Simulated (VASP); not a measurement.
# Ge in VASP: single point with PBEsol

Aim: the single point of Ge with PBEsol.

All numbers are computed with VASP 6.6.1; they aren't measurements. Logs are shortened: lines on timing, memory, paths and dates and some standing lists are left out, and cuts for length are marked.

## 1. The cell of the first run

The typed cell holds 4 atoms: a = 5.345 Å, b = 5.345 Å, c = 4.110 Å, α = 90.00°, β = 90.00°, γ = 139.80°.

## 2. Single point, PBEsol

INCAR reads:

```
SYSTEM = Ge
ALGO = Normal
EDIFF = 1E-6
ENCUT = 520
GGA = PS
ISIF = 2
ISMEAR = 0
LASPH = .TRUE.
LCHARG = .TRUE.
LELF = .TRUE.
LREAL = .FALSE.
LVHAR = .TRUE.
LWAVE = .FALSE.
NBANDS = 36
NELM = 60
PREC = Accurate
SIGMA = 0.1
```

KPOINTS reads:

```
k-points
0
G
  6 6 6
  0 0 0
```

POSCAR reads:

```
Ge
1.0
    1.8367503974     -5.0192023594      0.0000000000
    1.8367503974      5.0192023594      0.0000000000
    0.0000000000      0.0000000000      4.1095506386
Ge
4
Direct
    0.1351325956      0.8648674044      0.9999780293
    0.6351325956      0.3648674044      0.5000219707
    0.8648674044      0.1351325956      0.0000219707
    0.3648674044      0.6351325956      0.4999780293
```

Potentials or basis: VASP PAW PBE potentials, release 64 (Ge_d).

Launch:

```console
cat potpaw_PBE.64/Ge_d/POTCAR > POTCAR
mpirun -np 1 vasp_std > vasp.out
```

OUTCAR:

```text
SYSTEM = Ge
   EDIFF = 1E-6
   ENCUT = 520
   GGA = PS
   ISIF = 2
   ISMEAR = 0
   LASPH = .TRUE.
   LREAL = .FALSE.
   NELM = 60
   PREC = Accurate

 ion  position               nearest neighbor table
   1  0.135  0.865  1.000-   3 2.71   2 2.76   2 2.76   2 2.76   2 2.76
   2  0.635  0.365  0.500-   4 2.71   1 2.76   1 2.76   1 2.76   1 2.76
   3  0.865  0.135  0.000-   1 2.71   4 2.76   4 2.76   4 2.76   4 2.76
   4  0.365  0.635  0.500-   2 2.71   3 2.76   3 2.76   3 2.76   3 2.76

  LATTYP: Found a base centered orthorhombic cell.
 ALAT       =     3.6735007948
 B/A-ratio  =     2.7326534768
 C/A-ratio  =     1.1187014426

  Lattice vectors:

 A1 = (   1.8367503974,  -5.0192023594,   0.0000000000)
 A2 = (   1.8367503974,   5.0192023594,   0.0000000000)
 A3 = (   0.0000000000,   0.0000000000,   4.1095506386)

Analysis of symmetry for initial positions (statically):
=====================================================================
 Subroutine PRICEL returns:
 Original cell was already a primitive cell.

 Routine SETGRP: Setting up the symmetry group for a
 base centered orthorhombic supercell.

 Subroutine GETGRP returns: Found  8 space group operations
 (whereof  4 operations were pure point group operations)
 out of a pool of  8 trial point group operations.

The static configuration has the point symmetry C_2h.
 The point group associated with its full space group is D_2h.

Analysis of symmetry for dynamics (positions and initial velocities):
=====================================================================
 Subroutine PRICEL returns:
 Original cell was already a primitive cell.

 Routine SETGRP: Setting up the symmetry group for a
 base centered orthorhombic supercell.

 Subroutine GETGRP returns: Found  8 space group operations
 (whereof  4 operations were pure point group operations)
 out of a pool of  8 trial point group operations.

The dynamic configuration has the point symmetry C_2h.
 The point group associated with its full space group is D_2h.

 Subroutine INISYM returns: Found  8 space group operations
 (whereof  4 operations are pure point group operations),
 and found     1 'primitive' translations

----------------------------------------------------------------------------------------

                                     Primitive cell

  volume of cell :      75.7721

  direct lattice vectors                    reciprocal lattice vectors
     1.836750397 -5.019202359  0.000000000     0.272219895 -0.099617422  0.000000000
     1.836750397  5.019202359  0.000000000     0.272219895  0.099617422  0.000000000
     0.000000000  0.000000000  4.109550639     0.000000000  0.000000000  0.243335607

  length of vectors
     5.344721166  5.344721166  4.109550639     0.289874631  0.289874631  0.243335607

  position of ions in fractional coordinates (direct lattice)
     0.135132596  0.864867404  0.999978029
     0.635132596  0.364867404  0.500021971
     0.864867404  0.135132596  0.000021971
     0.364867404  0.635132596  0.499978029

  ion indices of the primitive-cell ions
   primitive index   ion index
                 1           1
                 2           2
                 3           3
                 4           4

----------------------------------------------------------------------------------------

 KPOINTS: k-points

Automatic generation of k-mesh.
 Grid dimensions read from file:
 generate k-points for:    6    6    6

 Generating k-lattice:

  Cartesian coordinates                     Fractional coordinates (reciprocal lattice)
     0.045369982 -0.016602904  0.000000000     0.166666667 -0.000000000  0.000000000
     0.045369982  0.016602904  0.000000000    -0.000000000  0.166666667  0.000000000
     0.000000000  0.000000000  0.040555935     0.000000000  0.000000000  0.166666667

  Length of vectors
     0.048312439  0.048312439  0.040555935

  Shift w.r.t. Gamma in fractional coordinates (k-lattice)
     0.000000000  0.000000000  0.000000000

 Subroutine IBZKPT returns following result:
 ===========================================

 Found     52 irreducible k-points:

 Following reciprocal coordinates:
            Coordinates               Weight
  0.000000  0.000000  0.000000      1.000000
  0.166667  0.000000  0.000000      4.000000
  0.333333  0.000000  0.000000      4.000000
  0.500000  0.000000  0.000000      2.000000
  0.166667  0.166667  0.000000      2.000000
  0.333333  0.166667  0.000000      4.000000
[... 16 lines left out ...]
  0.333333  0.333333  0.166667      4.000000
  0.500000  0.333333  0.166667      8.000000
 [... further k-points ...]
   k-points           NKPTS =     52   k-points in BZ     NKDIM =     52   number of bands    NBANDS=     36
   number of dos      NEDOS =    301   number of ions     NIONS =      4
   total plane-waves  NPLWV =  51200
   dimension x,y,z NGX =    40 NGY =   40 NGZ =   32
   dimension x,y,z NGXF=    80 NGYF=   80 NGZF=   64
   ions per type =               4
   NGX,Y,Z   is equivalent  to a cutoff of  12.44, 12.44, 12.95 a.u.
   NGXF,Y,Z  is equivalent  to a cutoff of  24.88, 24.88, 25.89 a.u.
 SYSTEM =  Ge
   PREC   = accura    normal or accurate (medium, high low for compatibility)
   ISTART =      0    job   : 0-new  1-cont  2-samecut
   ICHARG =      2    charge: 1-file 2-atom 10-const
   ISPIN  =      1    spin polarized calculation?
   LNONCOLLINEAR =      F non collinear calculations
   LSORBIT =      F    spin-orbit coupling
   LASPH  =      T    aspherical Exc in radial PAW
   ENCUT  =  520.0 eV  38.22 Ry    6.18 a.u.   9.94  9.94  7.64*2*pi/ulx,y,z
   NELM   =     60;   NELMIN=  2; NELMDL= -5     # of ELM steps
   EDIFF  = 0.1E-05   stopping-criterion for ELM
   LREAL  =      F    real-space projection
   EDIFFG = 0.1E-04   stopping-criterion for IOM
   NSW    =      0    number of steps for IOM
   IBRION =     -1    ionic relax: 0-MD 1-quasi-New 2-CG
   NFREE  =      0    steps in history (QN), initial steepest desc. (CG)
   ISIF   =      2    stress and relaxation
   ISYM   =      2    0-nonsym 1-usesym 2-fastsym
   POTIM  = 0.5000    time-step for ionic-motion
   TEBEG  =    0.0;   TEEND  =   0.0 temperature during run
   PSTRESS=    0.0 pullay stress
   NELECT =      56.0000    total number of electrons
   NUPDOWN=      -1.0000    fix difference up-down
   EMIN   =  10.00;   EMAX   =-10.00  energy-range for DOS
   EFERMI =   0.00;   METHOD = LEGACY
   ISMEAR =     0;   SIGMA  =   0.10  broadening in eV -4-tet -1-fermi 0-gaus
   EFERMI_NEDOS =   21; number of points for ismear=-14 and -15
   IALGO  =     38    algorithm
   IMIX   =      4    mixing-type and parameters
     AMIX     =   0.40;   BMIX     =  1.00
     AMIX_MAG =   1.60;   BMIX_MAG =  1.00
  volume/ion in A,a.u.               =      18.94       127.83
  Fermi-wavevector in a.u.,A,eV,Ry     =   1.480134  2.797048 29.807609  2.190797
  Thomas-Fermi vector in A             =   2.594206
   LORBIT       =      0    0 simple, 1 ext, 2 COOP (PROOUT), +10 PAW based schemes
   GGA     = PS    functional components
   LHFCALC =     F    Hartree Fock is set to
   AEXX    =    0.0000 exact exchange contribution
   IVDW    =     0    specifies the selected vdW correction
   LEPSILON=     F    determine dielectric tensor
   LRPA    =     F    only Hartree local field effects (RPA)
 non-spin polarized calculation
 Gauss-broadening in eV      SIGMA  =   0.10
  energy-cutoff  :      520.00
  volume of cell :       75.77
 maximum number of plane-waves:      2057
   NGX = 19   NGY = 19   NGZ = 15

 number of electron      56.0000026 magnetization

 Free energy of the ion-electron system (eV)
  ---------------------------------------------------
  ext. energy  EPLUGINS =         0.00000000
  ---------------------------------------------------
  free energy    TOTEN  =       -18.59840629 eV

  energy without entropy =      -18.59219858  energy(sigma->0) =      -18.59530243

 E-fermi :   6.5153     XC(G=0): -11.3557

 val. band max:        6.5009006850   @ k =   0.0000   0.0000   0.0000
 cond. band min:       6.5313543803   @ k =   0.3333   0.1667   0.0000
 fundamental gap:      0.0304536953
 Fermi energy:         6.5153471848

 k-point     1 :       0.0000    0.0000    0.0000
  band No.  band energies     occupation
      1     -18.2102      2.00000
      2     -18.1950      2.00000
      3     -18.1793      2.00000
      4     -18.1595      2.00000
      5     -18.1376      2.00000
      6     -18.1338      2.00000
[... 28 lines left out ...]
     35      13.4255      0.00000
     36      13.7945      0.00000

 k-point     2 :       0.1667    0.0000    0.0000
  band No.  band energies     occupation
      1     -18.1940      2.00000
      2     -18.1787      2.00000
      3     -18.1744      2.00000
      4     -18.1513      2.00000
      5     -18.1306      2.00000
      6     -18.1236      2.00000
[... 28 lines left out ...]
     35      12.4458      0.00000
     36      12.7192      0.00000

 k-point     3 :       0.3333    0.0000    0.0000
  band No.  band energies     occupation
      1     -18.1609      2.00000
      2     -18.1487      2.00000
      3     -18.1338      2.00000
      4     -18.1295      2.00000
      5     -18.1295      2.00000
      6     -18.1144      2.00000
[... 28 lines left out ...]
     35      11.4807      0.00000
     36      14.0364      0.00000
[... 742 lines left out ...]
 k-point    23 :       0.3333    0.3333    0.1667
  band No.  band energies     occupation
      1     -18.1888      2.00000
      2     -18.1463      2.00000
      3     -18.1360      2.00000
      4     -18.1324      2.00000
      5     -18.1200      2.00000
      6     -18.0969      2.00000
[... 28 lines left out ...]
     35      13.6982      0.00000
     36      13.9478      0.00000

 k-point    24 :       0.5000    0.3333    0.1667
  band No.  band energies     occupation
      1     -18.2011      2.00000
      2     -18.1688      2.00000
      3     -18.1621      2.00000
      4     -18.1506      2.00000
      5     -18.1365      2.00000
      6     -18.1133      2.00000
[... 28 lines left out ...]
     35      12.2017      0.00000
     36      12.5251      0.00000

 [... further k-points ...]

------------------------ aborting loop because EDIFF is reached ----------------------------------------

  FORCE on cell =-STRESS in cart. coord.  units (eV):
  Direction    XX          YY          ZZ          XY          YZ          ZX
  --------------------------------------------------------------------------------------
  -------------------------------------------------------------------------------------
  Total        0.1443192     -0.1159530     -0.0803263      0.0000000     -0.0000000      0.0000000
  in kB        3.0515859     -2.4517907     -1.6984747      0.0000000     -0.0000000      0.0000000
  external PRESSURE =      -0.3662265 kB  Pullay stress =       0.0000000 kB

 VOLUME and BASIS-vectors are now :
 -----------------------------------------------------------------------------
  energy-cutoff  :      520.00
  volume of cell :       75.77
      direct lattice vectors                 reciprocal lattice vectors
     1.836750397 -5.019202359  0.000000000     0.272219895 -0.099617422  0.000000000
     1.836750397  5.019202359  0.000000000     0.272219895  0.099617422  0.000000000
     0.000000000  0.000000000  4.109550639     0.000000000  0.000000000  0.243335607

 POSITION                                       TOTAL-FORCE (eV/Angst)
 -----------------------------------------------------------------------------------
      1.83675      3.66269      4.10946         0.000000      0.024878      0.000370
      1.83675     -1.35652      2.05487         0.000000      0.024878     -0.000370
      1.83675     -3.66269      0.00009         0.000000     -0.024878     -0.000370
      1.83675      1.35652      2.05469         0.000000     -0.024878      0.000370
 -----------------------------------------------------------------------------------
    total drift:                                0.000000      0.000000     -0.000000

  FREE ENERGIE OF THE ION-ELECTRON SYSTEM (eV)
  ---------------------------------------------------
  free  energy   TOTEN  =       -18.5984062865 eV

  energy  without entropy=      -18.5921985793  energy(sigma->0) =      -18.59530243
```

It took 49 s on 1 thread of Intel Xeon 6975P-C (Granite Rapids), shared host; peak memory 0.26 GiB.

What came out:

```yaml
Free_energy: -18.5984 eV
Pressure: 0.0 GPa
Largest_force: 0.025 eV/Å
Band_gap_on_the_k_mesh: zero (bands 28 and 29 overlap by 3.06 eV)
```

Forces in eV/Å, atoms in the order of the input:
```
Ge   0.000  0.025  0.000
Ge   0.000  0.025  0.000
Ge   0.000 -0.025  0.000
Ge   0.000 -0.025  0.000
```

Caveat: the PAW data sets were made with another functional, which shifts forces and pressure a little.

The gap in the log of VASP goes by the Fermi energy; the results here count the filled bands.